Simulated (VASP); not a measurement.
Input of a VASP 6.6.1 run:

Contents of POSCAR:

```
ZrSiO3
1.0
    3.6072879391      0.0000000000      0.0000000000
    0.0000000000      3.6072879391      0.0000000000
    0.0000000000      0.0000000000      3.6072879391
Zr Si O
1 1 3
Direct
    0.0000000000      0.0000000000      0.0000000000
    0.5000000000      0.5000000000      0.5000000000
    0.5000000000      0.5000000000      0.0000000000
    0.0000000000      0.5000000000      0.5000000000
    0.5000000000      0.0000000000      0.5000000000
```

File INCAR.step1:

```
SYSTEM = ZrSiO3
PREC = Accurate
ENCUT = 660
ISMEAR = 1
SIGMA = 0.05
LREAL = .False.
LASPH = .True.
NELM = 120
NBANDS = 25
GGA = PE
ALGO = Normal
EDIFF = 1E-5
LWAVE = .True.
LCHARG = .False.
GGA_COMPAT = .False.
```

File INCAR.step2:

```
SYSTEM = ZrSiO3
PREC = Accurate
ENCUT = 660
EDIFF = 1E-6
ISMEAR = 1
SIGMA = 0.05
LREAL = .False.
LASPH = .True.
NELM = 120
ALGO = Normal
ISIF = 2
LWAVE = .False.
LCHARG = .False.
METAGGA = R2SCAN
LMIXTAU = .True.
NBANDS = 25
ISTART = 1
GGA_COMPAT = .False.
```

The input KPOINTS:

```
Automatic mesh
0
Gamma
  5 5 5
  0 0 0
```

Potentials or basis: VASP PAW PBE potentials, release 64 (Zr_sv, Si, O).

Run with:

```sh
$ cat potpaw_PBE.64/Zr_sv/POTCAR potpaw_PBE.64/Si/POTCAR potpaw_PBE.64/O/POTCAR > POTCAR
$ cp INCAR.step1 INCAR
$ mpirun -np 1 vasp_std > vasp.out
$ cp INCAR.step2 INCAR
$ mpirun -np 1 vasp_std > vasp.out
```

Problem. What does it give for the band gap on the k mesh?

Solution. Zero (bands 17 and 18 overlap by 2.47 eV).

Problem. Estimate the pressure.

Solution. -0.1 GPa.

Caveat: the PAW data sets were made with another functional, which shifts forces and pressure a little.

The r2SCAN single point behind this (5 atoms in its input) took 60 s of wall time on one MPI rank of Intel Xeon (Emerald Rapids). The host was shared with other jobs, which can slow a run.
